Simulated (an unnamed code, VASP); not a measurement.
# Two plane-wave programs on Co

```
Co
1.0
     4.55005    0.00000    0.00000
     2.27503    3.94046    0.00000
     2.27503    1.31349    3.71510
Co
6
Cartesian
  2.2750 1.3135 0.9288
  0.0000 0.0000 0.0000
  4.5501 2.6270 0.4644
  4.5501 1.3135 2.3219
  3.4125 3.2837 2.3219
  5.6876 3.2837 2.3219
```

Alike in both runs: task single point; functional r2SCAN; k mesh 6 × 6 × 6; occupations fermi-dirac, width 0.05 eV; collinear spin.

```csv
,VASP,unnamed code
version,VASP 6.6.1,unnamed code
potentials or method,"VASP PAW PBE potentials, release 64 (Co), cutoff 520 eV","plane waves, PAW"
valence electrons in the cell,54,102
```

The unnamed code gave:

- pressure (GPa): 3.4
- net moment per atom (μB): 1.87
- size of the moment on the site where the two differ most (μB): 1.99

Problem. What did VASP give for the same quantities?

Solution. Pressure (GPa): 3.0; net moment per atom (μB): 1.86; size of the moment on the site where the two differ most (μB): 1.89.

VASP's potentials were made for PBE, not for r2SCAN. Site moments also hang on the region over which each program counts them. The functional is the same, so the differences come from potentials, cutoffs and numerics. VASP's potentials hold 54 valence electrons a cell and the unnamed code's 102, so a difference there can come from the potentials and not from the codes. The unnamed code's warnings: stability check not made.
